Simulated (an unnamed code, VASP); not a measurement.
# One calculation of MnF8, two programs

```
Mn F
1.0
    -2.79220    2.86978    4.41977
     2.79220   -2.86978    4.41977
     2.79220    2.86978   -4.41977
Mn F
1 8
Direct
  0.00000 0.00000 0.00000
  0.72558 0.22558 0.50000
  0.23497 0.23160 0.46657
  0.76014 0.76014 0.00000
  0.23497 0.76840 0.00336
  0.76503 0.23160 0.99664
  0.23986 0.23986 0.00000
  0.76503 0.76840 0.53343
  0.27442 0.77442 0.50000
```

Alike in both runs: task single point; functional PBE; dispersion D3(BJ); k mesh 4 × 4 × 4; occupations gaussian, width 0.1 eV; collinear spin; Hubbard terms Mn d U = 3.9 eV.

|  | VASP | unnamed code |
| --- | --- | --- |
| version | VASP 6.6.1 | unnamed code |
| potentials or method | VASP PAW PBE potentials, release 64 (Mn_pv, F), cutoff 520 eV | scalar-relativistic, plane waves, PAW |
| valence electrons in the cell | 69 | 71 |

|  | VASP | unnamed code | unnamed code less VASP |
| --- | --- | --- | --- |
| gap on the k mesh at the Fermi level (eV) | none | none | - |
| pressure (GPa) | -8.6 | -8.7 | -0.10 |
| traceless stress, the component that is largest in VASP (GPa) | -1.86 | -1.56 | +0.303 |
| rms of the force components (eV/Å) | 0.638 | 0.681 | +0.0433 |
| net moment per atom (μB) | 0.11 | 0.11 | 0.000 |
| size of the moment on the site where the two differ most (μB) | 3.23 | 2.81 | -0.412 |

Site moments also hang on the region over which each program counts them. The programs project onto different local orbitals, so the same U acts differently, and such runs can settle in different states. Atom by atom the forces differ by 0.058 eV/Å (rms over components). A gap of «none» marks a metal or a gap that the smearing closes. VASP's potentials hold 69 valence electrons a cell and the unnamed code's 71, so a difference there can come from the potentials and not from the codes. The unnamed code's warnings: filled band counts differ across k points.

The k mesh is coarse, so the values compare programs but aren't converged.

Time and hardware:

- unnamed code: 23 s of wall time on 2 threads of an Arm Neoverse V1, started by `dft run input.yaml --threads 2 --pin off --max-ram 5120MiB --backend cpu --events-out ev --progress --plain --runs-dir out`.

Each run was timed once on a shared host, so it is rough. A time includes anything else that the run computed. The unnamed code was a development build.
